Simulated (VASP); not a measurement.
# MnS (Pm-3m) in VASP: further runs

The runs below take MnS through single point, with PBEsol+D3(BJ)+U.

All numbers are computed with VASP 6.6.1; they aren't measurements. Logs are shortened: lines on timing, memory, paths and dates and some standing lists are left out, and cuts for length are marked.

## Step 1: The cell of the first run

The structure is cubic, space group Pm-3m (No. 221). The conventional cell has a = 3.099 Å, b = 3.099 Å, c = 3.099 Å, α = 90.00°, β = 90.00°, γ = 90.00°. Within 3.5 Å of Mn (site symmetry m-3m) lie 8 S at 2.68 Å and 6 Mn at 3.10 Å. Within 3.5 Å of S (site symmetry m-3m) lie 8 Mn at 2.68 Å and 6 S at 3.10 Å.

## Step 2: Single point, PBEsol+D3(BJ)+U, collinear spin, ferromagnetic start

File INCAR:

```
ALGO = Normal
EDIFF = 1E-6
ENCUT = 500
GGA = PS
GGA_COMPAT = False
ISIF = 2
ISMEAR = -1
ISPIN = 2
IVDW = 12
LASPH = True
LCHARG = True
LDAU = True
LDAUJ = 0 0
LDAUL = 2 -1
LDAUPRINT = 1
LDAUTYPE = 2
LDAUU = 4.5 0
LELF = True
LMAXMIX = 4
LORBIT = 11
LREAL = False
LVHAR = True
LWAVE = False
MAGMOM = 2.8 0
NBANDS = 20
NELM = 200
PREC = Accurate
SIGMA = 0.05
```

File KPOINTS:

```
k-points
0
Gamma
  9 9 9
```

File POSCAR:

```
MnS
1.0
    3.0990400000      0.0000000000      0.0000000000
    0.0000000000      3.0990400000      0.0000000000
    0.0000000000      0.0000000000      3.0990400000
Mn S
1 1
Direct
    0.5000000000      0.5000000000      0.5000000000
    0.0000000000      0.0000000000      0.0000000000
```

Potentials or basis: VASP PAW PBE potentials, release 64 (Mn_pv, S).

Launch:

```sh
> cat potpaw_PBE.64/Mn_pv/POTCAR potpaw_PBE.64/S/POTCAR > POTCAR
> mpirun -np 1 vasp_std > vasp.out
```

OUTCAR:

```text
EDIFF = 1E-6
   ENCUT = 500
   GGA = PS
   ISIF = 2
   ISMEAR = -1
   ISPIN = 2
   IVDW = 12
   LASPH = True
   LORBIT = 11
   LREAL = False
   NELM = 200
   PREC = Accurate
 IVDW          = 12

 ion  position               nearest neighbor table
   1  0.500  0.500  0.500-   2 2.68   2 2.68   2 2.68   2 2.68   2 2.68   2 2.68   2 2.68   2 2.68

   2  0.000  0.000  0.000-   1 2.68   1 2.68   1 2.68   1 2.68   1 2.68   1 2.68   1 2.68   1 2.68

  LATTYP: Found a simple cubic cell.
 ALAT       =     3.0990400000

  Lattice vectors:

 A1 = (   3.0990400000,   0.0000000000,   0.0000000000)
 A2 = (   0.0000000000,   3.0990400000,   0.0000000000)
 A3 = (   0.0000000000,   0.0000000000,   3.0990400000)

Analysis of symmetry for initial positions (statically):
=====================================================================
 Subroutine PRICEL returns:
 Original cell was already a primitive cell.

 Routine SETGRP: Setting up the symmetry group for a
 simple cubic supercell.

 Subroutine GETGRP returns: Found 48 space group operations
 (whereof 48 operations were pure point group operations)
 out of a pool of 48 trial point group operations.

The static configuration has the point symmetry O_h .

Analysis of symmetry for dynamics (positions and initial velocities):
=====================================================================
 Subroutine PRICEL returns:
 Original cell was already a primitive cell.

 Routine SETGRP: Setting up the symmetry group for a
 simple cubic supercell.

 Subroutine GETGRP returns: Found 48 space group operations
 (whereof 48 operations were pure point group operations)
 out of a pool of 48 trial point group operations.

The dynamic configuration has the point symmetry O_h .

Analysis of structural, dynamic, and magnetic symmetry:
=====================================================================
 Subroutine PRICEL returns:
 Original cell was already a primitive cell.

 Routine SETGRP: Setting up the symmetry group for a
 simple cubic supercell.

 Subroutine GETGRP returns: Found 48 space group operations
 (whereof 48 operations were pure point group operations)
 out of a pool of 48 trial point group operations.

The overall configuration has the point symmetry O_h .

 Subroutine INISYM returns: Found 48 space group operations
 (whereof 48 operations are pure point group operations),
 and found     1 'primitive' translations

----------------------------------------------------------------------------------------

                                     Primitive cell

  volume of cell :      29.7633

  direct lattice vectors                    reciprocal lattice vectors
     3.099040000  0.000000000  0.000000000     0.322680572  0.000000000  0.000000000
     0.000000000  3.099040000  0.000000000     0.000000000  0.322680572  0.000000000
     0.000000000  0.000000000  3.099040000     0.000000000  0.000000000  0.322680572

  length of vectors
     3.099040000  3.099040000  3.099040000     0.322680572  0.322680572  0.322680572

  position of ions in fractional coordinates (direct lattice)
     0.500000000  0.500000000  0.500000000
     0.000000000  0.000000000  0.000000000

  ion indices of the primitive-cell ions
   primitive index   ion index
                 1           1
                 2           2

----------------------------------------------------------------------------------------

 KPOINTS: k-points

Automatic generation of k-mesh.
 Grid dimensions read from file:
 generate k-points for:    9    9    9

 Generating k-lattice:

  Cartesian coordinates                     Fractional coordinates (reciprocal lattice)
     0.035853397  0.000000000  0.000000000     0.111111111  0.000000000  0.000000000
     0.000000000  0.035853397  0.000000000     0.000000000  0.111111111  0.000000000
     0.000000000  0.000000000  0.035853397     0.000000000  0.000000000  0.111111111

  Length of vectors
     0.035853397  0.035853397  0.035853397

  Shift w.r.t. Gamma in fractional coordinates (k-lattice)
     0.000000000  0.000000000  0.000000000

 Subroutine IBZKPT returns following result:
 ===========================================

 Found     35 irreducible k-points:

 Following reciprocal coordinates:
            Coordinates               Weight
  0.000000  0.000000  0.000000      1.000000
  0.111111  0.000000  0.000000      6.000000
  0.222222  0.000000  0.000000      6.000000
  0.333333  0.000000  0.000000      6.000000
  0.444444  0.000000  0.000000      6.000000
  0.111111  0.111111  0.000000     12.000000
[... 16 lines left out ...]
  0.333333  0.333333  0.111111     24.000000
  0.444444  0.333333  0.111111     48.000000
 [... further k-points ...]
   k-points           NKPTS =     35   k-points in BZ     NKDIM =     35   number of bands    NBANDS=     20
   number of dos      NEDOS =    301   number of ions     NIONS =      2
   total plane-waves  NPLWV =  13824
   dimension x,y,z NGX =    24 NGY =   24 NGZ =   24
   dimension x,y,z NGXF=    48 NGYF=   48 NGZF=   48
   ions per type =               1   1
   NGX,Y,Z   is equivalent  to a cutoff of  12.87, 12.87, 12.87 a.u.
   NGXF,Y,Z  is equivalent  to a cutoff of  25.75, 25.75, 25.75 a.u.
 SYSTEM =  unknown system
   PREC   = accura    normal or accurate (medium, high low for compatibility)
   ISTART =      0    job   : 0-new  1-cont  2-samecut
   ICHARG =      2    charge: 1-file 2-atom 10-const
   ISPIN  =      2    spin polarized calculation?
   LNONCOLLINEAR =      F non collinear calculations
   LSORBIT =      F    spin-orbit coupling
   LASPH  =      T    aspherical Exc in radial PAW
   ENCUT  =  500.0 eV  36.75 Ry    6.06 a.u.   5.65  5.65  5.65*2*pi/ulx,y,z
   NELM   =    200;   NELMIN=  2; NELMDL= -5     # of ELM steps
   EDIFF  = 0.1E-05   stopping-criterion for ELM
   LREAL  =      F    real-space projection
   EDIFFG = 0.1E-04   stopping-criterion for IOM
   NSW    =      0    number of steps for IOM
   IBRION =     -1    ionic relax: 0-MD 1-quasi-New 2-CG
   NFREE  =      0    steps in history (QN), initial steepest desc. (CG)
   ISIF   =      2    stress and relaxation
   ISYM   =      2    0-nonsym 1-usesym 2-fastsym
   POTIM  = 0.5000    time-step for ionic-motion
   TEBEG  =    0.0;   TEEND  =   0.0 temperature during run
   PSTRESS=    0.0 pullay stress
   NELECT =      19.0000    total number of electrons
   NUPDOWN=      -1.0000    fix difference up-down
   EMIN   =  10.00;   EMAX   =-10.00  energy-range for DOS
   EFERMI =   0.00;   METHOD = LEGACY
   ISMEAR =    -1;   SIGMA  =   0.05  broadening in eV -4-tet -1-fermi 0-gaus
   EFERMI_NEDOS =   21; number of points for ismear=-14 and -15
   IALGO  =     38    algorithm
   IMIX   =      4    mixing-type and parameters
     AMIX     =   0.40;   BMIX     =  1.00
     AMIX_MAG =   1.60;   BMIX_MAG =  1.00
  volume/ion in A,a.u.               =      14.88       100.43
  Fermi-wavevector in a.u.,A,eV,Ry     =   1.409610  2.663776 27.034766  1.986999
  Thomas-Fermi vector in A             =   2.531648
   LORBIT       =     11    0 simple, 1 ext, 2 COOP (PROOUT), +10 PAW based schemes
 LDA+U is selected, type is set to LDAUTYPE =  2
   angular momentum for each species LDAUL =     2   -1
   U (eV)           for each species LDAUU =   4.5  0.0
   J (eV)           for each species LDAUJ =   0.0  0.0
   GGA     = PS    functional components
   LHFCALC =     F    Hartree Fock is set to
   AEXX    =    0.0000 exact exchange contribution
   IVDW    =    12    specifies the selected vdW correction
   LEPSILON=     F    determine dielectric tensor
   LRPA    =     F    only Hartree local field effects (RPA)
 spin polarized calculation
  energy-cutoff  :      500.00
  volume of cell :       29.76
 maximum number of plane-waves:       768
 NGX is ok and might be reduce to    24

atom =   1  type =  1  l = 2

 onsite density matrix

spin component  1

  0.9474 -0.0000  0.0000  0.0000  0.0000
 -0.0000  0.9474  0.0000 -0.0000  0.0000
  0.0000  0.0000  0.9243  0.0000  0.0000
  0.0000 -0.0000  0.0000  0.9474  0.0000
  0.0000  0.0000  0.0000  0.0000  0.9243

spin component  2

  0.0657 -0.0000  0.0000 -0.0000 -0.0000
 -0.0000  0.0657 -0.0000 -0.0000 -0.0000
  0.0000 -0.0000  0.0300 -0.0000 -0.0000
 -0.0000 -0.0000 -0.0000  0.0657 -0.0000
 -0.0000 -0.0000 -0.0000 -0.0000  0.0300

 occupancies and eigenvectors

  o =  0.0300  v =  0.0000  0.0000  0.0000  0.0000  0.0000 -0.0000  0.0000  0.0251  0.0000  0.9997      0.0000  0.0000  0.0000  0.0000  0.0000  0.0000  0.0000  0.0000  0.0000  0.0000
  o =  0.0300  v =  0.0000  0.0000  0.0000  0.0000  0.0000 -0.0000 -0.0000  0.9997  0.0000 -0.0251      0.0000  0.0000  0.0000  0.0000  0.0000  0.0000  0.0000  0.0000  0.0000  0.0000
  o =  0.0657  v =  0.0000  0.0000  0.0000  0.0000  0.0000  0.3266  0.9451  0.0000  0.0066 -0.0000      0.0000  0.0000  0.0000  0.0000  0.0000  0.0000  0.0000  0.0000  0.0000  0.0000
  o =  0.0657  v =  0.0000  0.0000  0.0000  0.0000  0.0000  0.9450 -0.3267  0.0000  0.0148  0.0000      0.0000  0.0000  0.0000  0.0000  0.0000  0.0000  0.0000  0.0000  0.0000  0.0000
  o =  0.0657  v =  0.0000  0.0000  0.0000  0.0000  0.0000 -0.0162 -0.0014 -0.0000  0.9999 -0.0000      0.0000  0.0000  0.0000  0.0000  0.0000  0.0000  0.0000  0.0000  0.0000  0.0000
  o =  0.9243  v =  0.0000  0.0000  0.9997 -0.0000 -0.0226  0.0000  0.0000  0.0000  0.0000  0.0000      0.0000  0.0000  0.0000  0.0000  0.0000  0.0000  0.0000  0.0000  0.0000  0.0000
  o =  0.9243  v =  0.0000  0.0000 -0.0226  0.0000 -0.9997  0.0000  0.0000  0.0000  0.0000  0.0000      0.0000  0.0000  0.0000  0.0000  0.0000  0.0000  0.0000  0.0000  0.0000  0.0000
  o =  0.9474  v =  1.0000  0.0000  0.0000  0.0000  0.0000  0.0000  0.0000  0.0000  0.0000  0.0000      0.0000  0.0000  0.0000  0.0000  0.0000  0.0000  0.0000  0.0000  0.0000  0.0000
  o =  0.9474  v =  0.0000 -0.0462 -0.0000 -0.9989 -0.0000  0.0000  0.0000  0.0000  0.0000  0.0000      0.0000  0.0000  0.0000  0.0000  0.0000  0.0000  0.0000  0.0000  0.0000  0.0000
  o =  0.9474  v =  0.0000 -0.9989  0.0000  0.0462 -0.0000  0.0000  0.0000  0.0000  0.0000  0.0000      0.0000  0.0000  0.0000  0.0000  0.0000  0.0000  0.0000  0.0000  0.0000  0.0000

 number of electron      18.9999977 magnetization       4.7937498

 Free energy of the ion-electron system (eV)
  ---------------------------------------------------
  ext. energy  EPLUGINS =         0.00000000
  ---------------------------------------------------
  free energy    TOTEN  =       -12.38778156 eV

  energy without entropy =      -12.38130268  energy(sigma->0) =      -12.38454212

 E-fermi :   8.8533     XC(G=0): -11.7346

 val. band max:        8.8184740248   @ k =   0.4444   0.3333   0.0000
 cond. band min:       8.8590719446   @ k =   0.4444   0.3333   0.0000
 fundamental gap:      0.0405979198
 Fermi energy:         8.8533483532

 spin component 1

 k-point     1 :       0.0000    0.0000    0.0000
  band No.  band energies     occupation
      1     -42.2115      1.00000
      2     -42.2115      1.00000
      3     -42.2115      1.00000
      4      -6.7717      1.00000
      5       2.4686      1.00000
      6       2.4686      1.00000
[... 12 lines left out ...]
     19      23.9867      0.00000
[... 513 lines left out ...]
      4      -4.4183      1.00000
      5       1.5390      1.00000
      6       2.2669      1.00000
[... 12 lines left out ...]
     19      24.0064      0.00000
     20      25.3537      0.00000

 [... further k-points ...]

 spin component 2

 k-point     1 :       0.0000    0.0000    0.0000
  band No.  band energies     occupation
      1     -37.4761      1.00000
      2     -37.4761      1.00000
      3     -37.4761      1.00000
      4      -6.4914      1.00000
      5       7.2319      1.00000
      6       7.2319      1.00000
[... 12 lines left out ...]
     19      24.9625      0.00000
[... 513 lines left out ...]
      4      -4.0877      1.00000
      5       2.4600      1.00000
      6       3.8135      1.00000
[... 12 lines left out ...]
     19      25.9096      0.00000
     20      26.0954      0.00000

 [... further k-points ...]

------------------------ aborting loop because EDIFF is reached ----------------------------------------

 Edisp (eV)   -0.58054

 E8    (eV) :    -0.3638

  FORCE on cell =-STRESS in cart. coord.  units (eV):
  Direction    XX          YY          ZZ          XY          YZ          ZX
  --------------------------------------------------------------------------------------
  -------------------------------------------------------------------------------------
  Total       1.81855     1.81855     1.81855    -0.00000     0.00000    -0.00000
  in kB      97.89382    97.89382    97.89382    -0.00000     0.00000    -0.00000
  external pressure =       97.89 kB  Pullay stress =        0.00 kB

 VOLUME and BASIS-vectors are now :
 -----------------------------------------------------------------------------
  energy-cutoff  :      500.00
  volume of cell :       29.76
      direct lattice vectors                 reciprocal lattice vectors
     3.099040000  0.000000000  0.000000000     0.322680572  0.000000000  0.000000000
     0.000000000  3.099040000  0.000000000     0.000000000  0.322680572  0.000000000
     0.000000000  0.000000000  3.099040000     0.000000000  0.000000000  0.322680572

 POSITION                                       TOTAL-FORCE (eV/Angst)
 -----------------------------------------------------------------------------------
      1.54952      1.54952      1.54952         0.000000      0.000000      0.000000
      0.00000      0.00000      0.00000         0.000000      0.000000      0.000000
 -----------------------------------------------------------------------------------
    total drift:                                0.000000      0.000000     -0.000000

  FREE ENERGIE OF THE ION-ELECTRON SYSTEM (eV)
  ---------------------------------------------------
  free  energy   TOTEN  =       -12.9683210627 eV

  energy  without entropy=      -12.9618421851  energy(sigma->0) =      -12.96508162

 total charge

# of ion       s       p       d       tot
------------------------------------------
    1        0.223   6.182   4.929  11.335
    2        1.349   2.407   0.000   3.756
--------------------------------------------------
tot          1.572   8.589   4.929  15.090

 magnetization (x)

# of ion       s       p       d       tot
------------------------------------------
    1        0.018   0.038   4.423   4.479
    2        0.025   0.049   0.000   0.074
--------------------------------------------------
tot          0.043   0.086   4.423   4.553
```

Run time: 30 s. Hardware: 1 thread of Intel Xeon 8481C, shared host; peak memory 0.17 GiB.

What came out:

| Item | Value |
| --- | --- |
| Free energy | -12.9683 eV |
| Pressure | 9.8 GPa |
| Net moment | 4.79 μB per cell |
| Site moments | Mn +4.48; S +0.07 μB |
| Valence electrons inside the program's atomic spheres | Mn 11.34; S 3.76 |
| Dispersion energy per atom | -0.290 eV |

Eigenvalues of the final occupation matrices:
| site | spin | trace | eigenvalues |
| --- | --- | --- | --- |
| site 1 d | 1 | 4.69 | 0.92 0.92 0.95 0.95 0.95 |
| site 1 d | 2 | 0.26 | 0.03 0.03 0.07 0.07 0.07 |

Caveat: three body term missing; the cell stands under pressure; the PAW data sets were made with another functional, which shifts forces and pressure a little; a cell with one magnetic atom can't hold antiferromagnetic order, which such compounds often take. The state reached can hang on the start; a lower one may exist.

## Step 3: Single point, PBEsol+D3(BJ)+U, collinear spin, ferromagnetic start

File INCAR:

```
SYSTEM = MnS
PREC = Accurate
ENCUT = 500
EDIFF = 1E-6
ISMEAR = -1
SIGMA = 0.05
LREAL = .FALSE.
LASPH = .TRUE.
NELM = 200
ALGO = Normal
ISIF = 2
LWAVE = .FALSE.
LCHARG = .FALSE.
ISPIN = 2
MAGMOM = 2.8 0
LORBIT = 11
LMAXMIX = 4
LDAU = .TRUE.
LDAUTYPE = 2
LDAUL = 2 -1
LDAUU = 1.5 0
LDAUJ = 0 0
LDAUPRINT = 1
GGA = PS
IVDW = 12
NBANDS = 20
GGA_COMPAT = .FALSE.
```

File KPOINTS:

```
Automatic mesh
0
G
  9 9 9
  0 0 0
```

POSCAR is that of step 2.

Potentials or basis: VASP PAW PBE potentials, release 64 (Mn_pv, S).

Launch:

```sh
> cat potpaw_PBE.64/Mn_pv/POTCAR potpaw_PBE.64/S/POTCAR > POTCAR
> mpirun -np 1 vasp_std > vasp.out
```

Wall time 28 s (1 thread of Intel Xeon (Emerald Rapids), shared host); peak memory 0.17 GiB.

Results (log left out):

- Free energy: -13.9380 eV
- Pressure: 0.4 GPa
- Net moment: 4.41 μB per cell
- Site moments: Mn +4.15; S +0.03 μB
- Valence electrons inside the program's atomic spheres: Mn 11.37; S 3.69
- Dispersion energy per atom: -0.290 eV

Levels at points of the mesh, in eV from the Fermi level:
Spin up:
| k point | band 8 | band 9 | band 10 | band 11 | band 12 | band 13 | band 14 | band 15 | band 16 | band 17 |
| --- | --- | --- | --- | --- | --- | --- | --- | --- | --- | --- |
| (0.00, 0.00, 0.00) | -3.23 | -3.23 | -1.81 | -1.81 | -1.81 | 1.56 | 6.49 | 6.49 | 15.02 | 15.02 |
Spin down:
| k point | band 3 | band 4 | band 5 | band 6 | band 7 | band 8 | band 9 | band 10 | band 11 | band 12 |
| --- | --- | --- | --- | --- | --- | --- | --- | --- | --- | --- |
| (0.00, 0.00, 0.00) | -46.03 | -15.34 | -1.63 | -1.63 | -1.63 | -0.72 | -0.72 | 1.92 | 1.92 | 1.92 |

Eigenvalues of the final occupation matrices:
```tsv
site	spin	trace	eigenvalues
site 1 d	1	4.55	0.90 0.90 0.91 0.91 0.91
site 1 d	2	0.45	0.08 0.08 0.08 0.10 0.10
```

Caveat: three body term missing; the PAW data sets were made with another functional, which shifts forces and pressure a little; a cell with one magnetic atom can't hold antiferromagnetic order, which such compounds often take.

[end of part 1 of 2]
